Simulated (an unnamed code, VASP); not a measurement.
# Two plane-wave programs on SiTeS

```
Si Te S
1.0
     3.38929    0.00000    0.00000
     0.00000    3.38929    0.00000
     0.00000    0.00000    5.64876
Si Te S
1 1 1
Direct
  0.00000 0.00000 0.00000
  0.00000 0.00000 0.50000
  0.50000 0.50000 0.00000
```

Alike in both runs: task relaxation of cell and atoms; functional PBE; k mesh 6 × 6 × 4; occupations gaussian, width 0.1 eV; no spin polarisation.

```csv
,VASP,unnamed code
version,VASP 6.6.1,unnamed code
potentials or method,"VASP PAW PBE potentials, release 64 (Si, Te, S)","scalar-relativistic, plane waves, PAW"
plane-wave cutoff (eV),600,420
valence electrons in the cell,16,26
```

```tsv
	VASP	unnamed code	unnamed code less VASP
gap on the k mesh at the Fermi level, each at its own relaxed structure (eV)	none	none	-
relaxed volume (Å³/atom)	21.63	21.63	0.000
relaxed length of the cell vector where the two differ most in proportion (Å)	3.389	3.389	0.0000
```

A gap of «none» marks a metal or a gap that the smearing closes. VASP's potentials hold 16 valence electrons a cell and the unnamed code's 26, so a difference there can come from the potentials and not from the codes.

Neither program's run includes spin-orbit coupling. Noted on VASP's run: the relaxation stopped at its first step, so nothing moved.

How long it took:

- unnamed code: 11 s of wall time on 1 thread of an Intel Xeon at 2.5 GHz (Skylake/Cascade Lake), started by `dft run input.yaml --threads 1 --pin off --max-ram 2560MiB --backend cpu --events-out ev --progress --plain --runs-dir out`.

Each time is that of a single run on a shared host, so it is rough. The unnamed code's time covers its whole relaxation, of 2 steps. The unnamed code was a development build.
